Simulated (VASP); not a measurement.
Input of a VASP 6.6.1 run:

POSCAR

```
Fe
1.0
    2.8654499046      0.0000000000      0.0000000000
    0.0000000000      2.8654499046      0.0000000000
    0.0000000000      0.0000000000     12.2898000000
Fe
2
Direct
    0.2500000000      0.2500000000      0.4475274879
    0.7500000000      0.7500000000      0.5524725121
```

INCAR.step1

```
PREC = Accurate
ENCUT = 520
ISMEAR = -1
SIGMA = 0.08
LREAL = F
LASPH = T
NELM = 150
ISPIN = 2
MAGMOM = 2.5 2.5
LMAXMIX = 4
LDIPOL = T
IDIPOL = 3
DIPOL = 0.5 0.5 0.500
NBANDS = 19
GGA = PE
ALGO = Normal
EDIFF = 1E-4
LWAVE = T
LCHARG = F
```

The input INCAR.step2:

```
PREC = Accurate
ENCUT = 520
EDIFF = 1E-6
ISMEAR = -1
SIGMA = 0.08
LREAL = F
LASPH = T
NELM = 150
ALGO = Normal
ISIF = 2
LWAVE = F
LCHARG = F
ISPIN = 2
MAGMOM = 2.5 2.5
LORBIT = 11
LMAXMIX = 4
LDIPOL = T
IDIPOL = 3
DIPOL = 0.5 0.5 0.500
METAGGA = R2SCAN
LMIXTAU = T
NBANDS = 19
ISTART = 1
```

KPOINTS

```
regular mesh
0
Gamma
  11 11 1
```

Potentials or basis: VASP PAW PBE potentials, release 64 (Fe).

The run is started by

```sh
$ cat potpaw_PBE.64/Fe/POTCAR > POTCAR
$ cp INCAR.step1 INCAR
$ mpirun -np 1 vasp_std > vasp.out
$ cp INCAR.step2 INCAR
$ mpirun -np 1 vasp_std > vasp.out
```

**Question.** Predict the net moment.

**Answer.** 6.24 μB per cell.

**Question.** Predict the largest force.

**Answer.** 0.027 eV/Å.

Forces on the atoms (eV/Å):
```
Fe   0.000  0.000  0.027
Fe   0.000  0.000 -0.027
```

Caveat: the PAW data sets were made with another functional, which shifts forces and pressure a little.

The r2SCAN single point behind this (2 atoms in its input) took 5.6 min (wall time) on one MPI rank of Intel Xeon Platinum 8259CL (Skylake/Cascade Lake). The host was shared with other jobs, which can slow a run.
